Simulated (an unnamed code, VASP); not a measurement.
# SiO2: VASP beside the unnamed code

INCAR

```
ALGO = Normal
EDIFF = 1E-6
ENCUT = 600
GGA = PS
GGA_COMPAT = F
ISIF = 2
ISMEAR = 0
LASPH = T
LCHARG = F
LREAL = F
LWAVE = F
NBANDS = 34
NELM = 120
PREC = Accurate
SIGMA = 0.02
```

The input KPOINTS:

```
k-points
0
Gamma
  6 6 6
```

Contents of POSCAR:

```
SiO2
1.0
    4.0179281897      2.2971745664      2.6469464303
   -4.0179281897      2.2971745664      2.6469464303
    0.0000000000     -4.4765774269      2.5431773596
Si O
3 6
Direct
    0.7147880659      0.2852119341      0.5000000000
    0.5051522390      0.7184277868      0.2859366899
    0.2815722132      0.4948477610      0.7140633101
    0.3088161393      0.6911838607      0.5000000000
    0.4950009755      0.3040530127      0.6913679219
    0.6959469873      0.5049990245      0.3086320781
   -0.0021752840      0.3304777152      0.6708964396
    0.6695222848      0.0021752840      0.3291035604
    0.3313763788      0.6686236212      0.0000000000
```

Input for the unnamed code:

```yaml
crystal:
  lattice:
    - [4.0179281897, 2.2971745664, 2.6469464303]
    - [-4.0179281897, 2.2971745664, 2.6469464303]
    - [0.0, -4.4765774269, 2.5431773596]
  atoms:
    - { symbol: Si, position: [0.7147880659, 0.2852119341, 0.5] }
    - { symbol: Si, position: [0.505152239, 0.7184277868, 0.2859366899] }
    - { symbol: Si, position: [0.2815722132, 0.494847761, 0.7140633101] }
    - { symbol: O, position: [0.3088161393, 0.6911838607, 0.5] }
    - { symbol: O, position: [0.4950009755, 0.3040530127, 0.6913679219] }
    - { symbol: O, position: [0.6959469873, 0.5049990245, 0.3086320781] }
    - { symbol: O, position: [-0.002175284, 0.3304777152, 0.6708964396] }
    - { symbol: O, position: [0.6695222848, 0.002175284, 0.3291035604] }
    - { symbol: O, position: [0.3313763788, 0.6686236212, 0.0] }
basis:
  ecutwfc: 420
kpoints:
  mp_grid: { grid: [6, 6, 6] }
  band_path: { path: [VBM, CBM], npoints: 2 }
hamiltonian:
  xc: pbesol
scf:
  occupations: { method: gaussian, width: 0.02 }
output:
  forces: true
  stress: true
  eigenvalues: true
checkpoint:
  read: start.run
  write: ck
  compress: false
  write_wavefunctions: false
  write_every: 100000
```

Alike in both runs: task single point; functional PBEsol; k mesh 6 × 6 × 6; occupations gaussian, width 0.02 eV; no spin polarisation.

|  | VASP | unnamed code |
| --- | --- | --- |
| version | VASP 6.6.1 | unnamed code |
| potentials or method | VASP PAW PBE potentials, release 64 (Si, O) | scalar-relativistic, plane waves, PAW |
| plane-wave cutoff (eV) | 600 | 420 |
| valence electrons in the cell | 48 | 48 |

|  | VASP | unnamed code | unnamed code less VASP |
| --- | --- | --- | --- |
| gap on the k mesh at the Fermi level (eV) | 5.60 | 5.60 | -0.001 |
| least direct gap on the mesh (eV) | 5.60 | 5.60 | -0.001 |
| pressure (GPa) | 1.6 | 1.3 | -0.33 |
| traceless stress, the component that is largest in VASP (GPa) | -1.83 | -1.83 | +0.002 |
| rms of the force components (eV/Å) | 0.026 | 0.000 | -0.0258 |

VASP's potentials were made for PBE, not for PBEsol. Atom by atom the forces differ by 0.026 eV/Å (rms over components).

Time and hardware:

|  | VASP | unnamed code |
| --- | --- | --- |
| wall time | not given | 59 s |
| run on | 1 core | 2 threads |
| processor | virtual AMD Turin | Arm Neoverse V2 |
| launch command | `mpirun -np 1 vasp_std > vasp.out` | `dft run input.yaml --threads 2 --pin off --max-ram 5120MiB --backend cpu --events-out ev --progress --plain --runs-dir out` |

Each time is that of a single run on a host shared with other jobs, which can slow it. A run may also have computed things that aren't shown. The unnamed code was a development build. These times show the scale of the cost.
